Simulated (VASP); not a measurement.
# CoO in VASP: a series of runs

Runs on CoO. Level: PBEsol. Tasks: single point.

Everything below comes from runs of VASP 6.6.1. Logs are shortened: lines on timing, memory, paths and dates and some standing lists are left out, and cuts for length are marked.

**1. The cell of the first run**

Symmetry: I4/mmm, No. 139, tetragonal system. The conventional cell has a = 3.016 Å, b = 3.016 Å, c = 4.214 Å, α = 90.00°, β = 90.00°, γ = 90.00°. Co (site symmetry 4/mmm) has 6 O at 2.11 to 2.13 Å within 2.8 Å. Within 2.8 Å of O (site symmetry 4/mmm) lie 6 Co at 2.11 to 2.13 Å.

**2. Single point, PBEsol**

Contents of INCAR:

```
PREC = Accurate ; ENCUT = 520
EDIFF = 1E-6 ; ISMEAR = -1
SIGMA = 0.05 ; LREAL = F
LASPH = T ; NELM = 60
ALGO = Normal ; ISIF = 2
LWAVE = F ; LCHARG = F
GGA = PS ; NBANDS = 14
```

Contents of KPOINTS:

```
Automatic mesh
0
Gamma
  12 12 12
```

Contents of POSCAR:

```
CoO
1.0
   -1.5080000000      1.5080000000      2.1072475377
    1.5080000000     -1.5080000000      2.1072475377
    1.5080000000      1.5080000000     -2.1072475377
Co O
1 1
Direct
    0.0000000000      0.0000000000      0.0000000000
    0.5000000000      0.5000000000      0.0000000000
```

Potentials or basis: VASP PAW PBE potentials, release 64 (Co, O).

Started as:

```sh
$ cat potpaw_PBE.64/Co/POTCAR potpaw_PBE.64/O/POTCAR > POTCAR
$ mpirun -np 1 vasp_std > vasp.out
```

OUTCAR:

```text
PREC = Accurate
   ENCUT = 520
   EDIFF = 1E-6
   ISMEAR = -1
   LREAL = F
   LASPH = T
   NELM = 60
   ISIF = 2
   GGA = PS

 ion  position               nearest neighbor table
   1  0.000  0.000  0.000-   2 2.11   2 2.11   2 2.13   2 2.13   2 2.13   2 2.13
   2  0.500  0.500  0.000-   1 2.11   1 2.11   1 2.13   1 2.13   1 2.13   1 2.13

  LATTYP: Found a body centered tetragonal cell.
 ALAT       =     3.0160000000
 C/A-ratio  =     1.3973790038

  Lattice vectors:

 A1 = (  -1.5080000000,   1.5080000000,   2.1072475377)
 A2 = (   1.5080000000,  -1.5080000000,   2.1072475377)
 A3 = (   1.5080000000,   1.5080000000,  -2.1072475377)

Analysis of symmetry for initial positions (statically):
=====================================================================
 Subroutine PRICEL returns:
 Original cell was already a primitive cell.

 Routine SETGRP: Setting up the symmetry group for a
 body centered tetragonal supercell.

 Subroutine GETGRP returns: Found 16 space group operations
 (whereof 16 operations were pure point group operations)
 out of a pool of 16 trial point group operations.

The static configuration has the point symmetry D_4h.

Analysis of symmetry for dynamics (positions and initial velocities):
=====================================================================
 Subroutine PRICEL returns:
 Original cell was already a primitive cell.

 Routine SETGRP: Setting up the symmetry group for a
 body centered tetragonal supercell.

 Subroutine GETGRP returns: Found 16 space group operations
 (whereof 16 operations were pure point group operations)
 out of a pool of 16 trial point group operations.

The dynamic configuration has the point symmetry D_4h.

 Subroutine INISYM returns: Found 16 space group operations
 (whereof 16 operations are pure point group operations),
 and found     1 'primitive' translations

----------------------------------------------------------------------------------------

                                     Primitive cell

  volume of cell :      19.1681

  direct lattice vectors                    reciprocal lattice vectors
    -1.508000000  1.508000000  2.107247538     0.000000000  0.331564987  0.237276348
     1.508000000 -1.508000000  2.107247538     0.331564987  0.000000000  0.237276348
     1.508000000  1.508000000 -2.107247538     0.331564987  0.331564987  0.000000000

  length of vectors
     2.998102764  2.998102764  2.998102764     0.407719764  0.407719764  0.468903701

  position of ions in fractional coordinates (direct lattice)
     0.000000000  0.000000000  0.000000000
     0.500000000  0.500000000  0.000000000

  ion indices of the primitive-cell ions
   primitive index   ion index
                 1           1
                 2           2

----------------------------------------------------------------------------------------

 KPOINTS: Automatic mesh

Automatic generation of k-mesh.
 Grid dimensions read from file:
 generate k-points for:   12   12   12

 Generating k-lattice:

  Cartesian coordinates                     Fractional coordinates (reciprocal lattice)
     0.000000000  0.027630416  0.019773029     0.083333333  0.000000000 -0.000000000
     0.027630416  0.000000000  0.019773029     0.000000000  0.083333333 -0.000000000
     0.027630416  0.027630416  0.000000000     0.000000000  0.000000000  0.083333333

  Length of vectors
     0.033976647  0.033976647  0.039075308

  Shift w.r.t. Gamma in fractional coordinates (k-lattice)
     0.000000000  0.000000000  0.000000000

 Subroutine IBZKPT returns following result:
 ===========================================

 Found    163 irreducible k-points:

 Following reciprocal coordinates:
            Coordinates               Weight
  0.000000  0.000000  0.000000      1.000000
  0.083333  0.000000 -0.000000      8.000000
  0.166667  0.000000 -0.000000      8.000000
  0.250000  0.000000 -0.000000      8.000000
  0.333333  0.000000 -0.000000      8.000000
  0.416667  0.000000 -0.000000      8.000000
[... 16 lines left out ...]
  0.500000  0.166667 -0.000000     16.000000
 -0.416667  0.166667  0.000000     16.000000
 [... further k-points ...]
   k-points           NKPTS =    163   k-points in BZ     NKDIM =    163   number of bands    NBANDS=     14
   number of dos      NEDOS =    301   number of ions     NIONS =      2
   total plane-waves  NPLWV =  13824
   dimension x,y,z NGX =    24 NGY =   24 NGZ =   24
   dimension x,y,z NGXF=    48 NGYF=   48 NGZF=   48
   ions per type =               1   1
   NGX,Y,Z   is equivalent  to a cutoff of  13.31, 13.31, 13.31 a.u.
   NGXF,Y,Z  is equivalent  to a cutoff of  26.62, 26.62, 26.62 a.u.
 SYSTEM =  unknown system
   PREC   = accura    normal or accurate (medium, high low for compatibility)
   ISTART =      0    job   : 0-new  1-cont  2-samecut
   ICHARG =      2    charge: 1-file 2-atom 10-const
   ISPIN  =      1    spin polarized calculation?
   LNONCOLLINEAR =      F non collinear calculations
   LSORBIT =      F    spin-orbit coupling
   LASPH  =      T    aspherical Exc in radial PAW
   ENCUT  =  520.0 eV  38.22 Ry    6.18 a.u.   5.57  5.57  5.57*2*pi/ulx,y,z
   NELM   =     60;   NELMIN=  2; NELMDL= -5     # of ELM steps
   EDIFF  = 0.1E-05   stopping-criterion for ELM
   LREAL  =      F    real-space projection
   EDIFFG = 0.1E-04   stopping-criterion for IOM
   NSW    =      0    number of steps for IOM
   IBRION =     -1    ionic relax: 0-MD 1-quasi-New 2-CG
   NFREE  =      0    steps in history (QN), initial steepest desc. (CG)
   ISIF   =      2    stress and relaxation
   ISYM   =      2    0-nonsym 1-usesym 2-fastsym
   POTIM  = 0.5000    time-step for ionic-motion
   TEBEG  =    0.0;   TEEND  =   0.0 temperature during run
   PSTRESS=    0.0 pullay stress
   NELECT =      15.0000    total number of electrons
   NUPDOWN=      -1.0000    fix difference up-down
   EMIN   =  10.00;   EMAX   =-10.00  energy-range for DOS
   EFERMI =   0.00;   METHOD = LEGACY
   ISMEAR =    -1;   SIGMA  =   0.05  broadening in eV -4-tet -1-fermi 0-gaus
   EFERMI_NEDOS =   21; number of points for ismear=-14 and -15
   IALGO  =     38    algorithm
   IMIX   =      4    mixing-type and parameters
     AMIX     =   0.40;   BMIX     =  1.00
     AMIX_MAG =   1.60;   BMIX_MAG =  1.00
  volume/ion in A,a.u.               =       9.58        64.68
  Fermi-wavevector in a.u.,A,eV,Ry     =   1.508618  2.850874 30.965868  2.275927
  Thomas-Fermi vector in A             =   2.619048
   LORBIT       =      0    0 simple, 1 ext, 2 COOP (PROOUT), +10 PAW based schemes
   GGA     = PS    functional components
   LHFCALC =     F    Hartree Fock is set to
   AEXX    =    0.0000 exact exchange contribution
   IVDW    =     0    specifies the selected vdW correction
   LEPSILON=     F    determine dielectric tensor
   LRPA    =     F    only Hartree local field effects (RPA)
 non-spin polarized calculation
  energy-cutoff  :      520.00
  volume of cell :       19.17
 maximum number of plane-waves:       533
 NGX is ok and might be reduce to    24
   NGX = 11   NGY = 11   NGZ = 11

 number of electron      15.0000006 magnetization

 Free energy of the ion-electron system (eV)
  ---------------------------------------------------
  ext. energy  EPLUGINS =         0.00000000
  ---------------------------------------------------
  free energy    TOTEN  =       -13.51187670 eV

  energy without entropy =      -13.47288733  energy(sigma->0) =      -13.49238202

 E-fermi :   7.6510     XC(G=0): -12.7248

 val. band max:        7.6452740562   @ k =  -0.1667   0.2500   0.1667
 cond. band min:       7.6543510260   @ k =  -0.2500  -0.2500   0.2500
 fundamental gap:      0.0090769698
 Fermi energy:         7.6509625458

 k-point     1 :       0.0000    0.0000    0.0000
  band No.  band energies     occupation
      1     -12.6532      2.00000
      2       4.2969      2.00000
      3       4.3372      2.00000
      4       4.3372      2.00000
      5       6.2937      2.00000
      6       6.2937      2.00000
      7       6.3620      2.00000
      8       6.5791      2.00000
      9       6.5810      2.00000
     10       8.9597      0.00000
     11      24.5486      0.00000
     12      26.2645      0.00000
     13      26.2645      0.00000
     14      26.2777      0.00000

 k-point     2 :       0.0833    0.0000   -0.0000
  band No.  band energies     occupation
      1     -12.5820      2.00000
      2       3.7879      2.00000
      3       4.0504      2.00000
      4       4.0764      2.00000
      5       6.3677      2.00000
      6       6.3888      2.00000
      7       6.4487      2.00000
      8       6.8566      2.00000
      9       6.8640      2.00000
     10       9.4198      0.00000
     11      23.3257      0.00000
     12      26.0037      0.00000
     13      26.0633      0.00000
     14      26.8048      0.00000

 k-point     3 :       0.1667    0.0000   -0.0000
  band No.  band energies     occupation
      1     -12.3808      2.00000
      2       2.6906      2.00000
      3       3.5251      2.00000
      4       3.5534      2.00000
      5       6.5328      2.00000
      6       6.5560      2.00000
      7       6.6295      2.00000
      8       7.4630      1.95448
      9       7.4852      1.92991
     10      10.4482      0.00000
     11      21.4015      0.00000
     12      25.0347      0.00000
     13      25.2149      0.00000
     14      27.2606      0.00000

 k-point     4 :       0.2500    0.0000   -0.0000
  band No.  band energies     occupation
      1     -12.0890      2.00000
      2       1.5288      2.00000
      3       3.0030      2.00000
      4       3.0332      2.00000
      5       6.7560      2.00000
      6       6.7715      2.00000
      7       6.8618      2.00000
      8       8.1148      0.00019
      9       8.1540      0.00009
     10      11.5569      0.00000
     11      19.6069      0.00000
     12      23.6913      0.00000
     13      23.9375      0.00000
     14      27.6315      0.00000

 k-point     5 :       0.3333    0.0000   -0.0000
  band No.  band energies     occupation
      1     -11.7738      2.00000
      2       0.5340      2.00000
      3       2.5881      2.00000
      4       2.6198      2.00000
      5       6.9870      2.00000
      6       6.9921      2.00000
      7       7.1428      1.99992
      8       8.6736      0.00000
      9       8.7302      0.00000
     10      12.4183      0.00000
     11      18.2443      0.00000
[... 276 lines left out ...]
 k-point    22 :       0.4167    0.1667   -0.0000
  band No.  band energies     occupation
      1     -11.3937      2.00000
      2       0.0516      2.00000
      3       2.0244      2.00000
      4       2.3019      2.00000
      5       7.0660      1.99998
      6       7.2106      1.99970
      7       7.4345      1.97396
      8       8.3912      0.00000
      9       9.0637      0.00000
     10      14.3658      0.00000
     11      17.0676      0.00000
     12      19.6396      0.00000
     13      22.1867      0.00000
     14      29.4915      0.00000

 k-point    23 :       0.5000    0.1667   -0.0000
  band No.  band energies     occupation
      1     -11.4273      2.00000
      2       0.1285      2.00000
      3       2.0410      2.00000
      4       2.4270      2.00000
      5       6.8252      2.00000
      6       7.2896      1.99855
      7       7.4837      1.93184
      8       8.5805      0.00000
      9       8.7021      0.00000
     10      14.2640      0.00000
     11      17.1583      0.00000
     12      19.8298      0.00000
     13      22.2652      0.00000
     14      28.2740      0.00000

 k-point    24 :      -0.4167    0.1667    0.0000
  band No.  band energies     occupation
      1     -11.6004      2.00000
      2       0.4859      2.00000
      3       2.2904      2.00000
      4       2.6950      2.00000
      5       6.5072      2.00000
      6       7.2479      1.99937
      7       7.4396      1.97122
      8       8.1981      0.00004
      9       8.5465      0.00000
     10      13.7561      0.00000
     11      17.9056      0.00000
     12      20.2835      0.00000
     13      22.6967      0.00000
     14      27.1241      0.00000

 [... further k-points ...]
[... 5 lines left out ...]
  --------------------------------------------------------------------------------------
  -------------------------------------------------------------------------------------
  Total       -3.2969101     -3.2969101     -3.2510120      0.0000000      0.0000000     -0.0000000
  in kB     -275.5747717   -275.5747717   -271.7383476      0.0000000      0.0000000     -0.0000000
  external PRESSURE =    -274.2959637 kB  Pullay stress =       0.0000000 kB

 VOLUME and BASIS-vectors are now :
 -----------------------------------------------------------------------------
  energy-cutoff  :      520.00
  volume of cell :       19.17
      direct lattice vectors                 reciprocal lattice vectors
    -1.508000000  1.508000000  2.107247538     0.000000000  0.331564987  0.237276348
     1.508000000 -1.508000000  2.107247538     0.331564987  0.000000000  0.237276348
     1.508000000  1.508000000 -2.107247538     0.331564987  0.331564987  0.000000000

 POSITION                                       TOTAL-FORCE (eV/Angst)
 -----------------------------------------------------------------------------------
      0.00000      0.00000      0.00000        -0.000000      0.000000     -0.000000
      0.00000      0.00000      2.10725         0.000000     -0.000000      0.000000
 -----------------------------------------------------------------------------------
    total drift:                               -0.000000      0.000000     -0.000000

  FREE ENERGIE OF THE ION-ELECTRON SYSTEM (eV)
  ---------------------------------------------------
  free  energy   TOTEN  =       -13.5118767014 eV

  energy  without entropy=      -13.4728873345  energy(sigma->0) =      -13.49238202
```

Run time: 35 s. Hardware: 1 thread of AMD EPYC 7R13 (Zen 3), shared host; peak memory 0.14 GiB.

What came out:

```yaml
Free_energy: -13.5119 eV
Pressure: -27.4 GPa
```

Stress tensor (GPa, compression positive):
```
-27.56   0.00   0.00
  0.00 -27.56   0.00
  0.00   0.00 -27.17
```

Caveat: the PAW data sets were made with another functional, which shifts forces and pressure a little; an odd number of electrons without spin polarisation forces a metal; a magnetic or distorted state may lie lower; the run has no spin polarisation; semilocal functionals often make such compounds metallic where correlation or magnetic order opens a gap, which also shifts bond lengths.

(Continued in part 2 of 2.)
